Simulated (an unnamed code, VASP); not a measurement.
# One calculation of Si31Te, two programs

```
Si Te
1.0
    -5.46973    5.46973    5.46973
     5.46973   -5.46973    5.46973
     5.46973    5.46973   -5.46973
Si Te
31 1
Cartesian
  1.3863 1.3873 -1.3689
  1.3863 -1.3704 1.3888
  6.8563 1.3787 -1.3779
  6.8562 -1.3798 1.3799
  -1.3714 1.3870 1.3889
  4.0889 4.0899 -1.3687
  4.2923 1.1844 1.1863
  4.0892 -1.3704 4.0916
  1.3778 6.8571 -1.3779
  1.1839 4.2928 1.1868
  1.1833 1.1844 4.2953
  1.3774 -1.3798 6.8588
  -1.3806 6.8570 1.3801
  -1.3715 4.0901 4.0916
  -1.3805 1.3784 6.8589
  4.2904 4.2914 4.2931
  2.7376 2.7385 -2.7294
  2.7286 -0.0326 -0.0311
  2.7377 -2.7308 2.7402
  8.1981 0.0402 0.0417
  -0.0337 2.7295 -0.0310
  -0.0337 -0.0329 2.7314
  5.5092 2.7481 -0.0309
  5.5097 -0.0327 2.7498
  -2.7317 2.7384 2.7401
  2.7472 5.5102 -0.0307
  2.7471 -0.0328 5.5120
  0.0393 8.1990 0.0419
  -0.0335 5.5105 2.7500
  -0.0338 2.7482 5.5119
  0.0393 0.0401 8.2008
  2.7370 2.7377 2.7400
```

Alike in both runs: task single point; functional PBE; k mesh 1 × 1 × 1; occupations fermi-dirac, width 0.01 eV; no spin polarisation.

```csv
,VASP,unnamed code
version,VASP 6.6.1,unnamed code
potentials or method,"VASP PAW PBE potentials, release 64 (Si, Te)",plane-wave PAW DFT
plane-wave cutoff (eV),400,420
valence electrons in the cell,130,140
```

```tsv
	VASP	unnamed code	unnamed code less VASP
rms of the force components (eV/Å)	0.248	0.247	-0.0008
```

With one functional, cell and mesh, what is left measures potentials, basis and numerics. VASP's potentials hold 130 valence electrons a cell and the unnamed code's 140, so a difference there can come from the potentials and not from the codes.

The k mesh is coarse, so the values compare programs but aren't converged. Spin-orbit coupling is off throughout.

Run times:

- unnamed code: 1.4 s of wall time on 1 NVIDIA H100 GPU, with 2 threads of an AMD EPYC 7R13 (Zen 3).

Each run was timed once on a shared host, so it is rough. A run may also have computed things that aren't shown. The unnamed code was a development build.
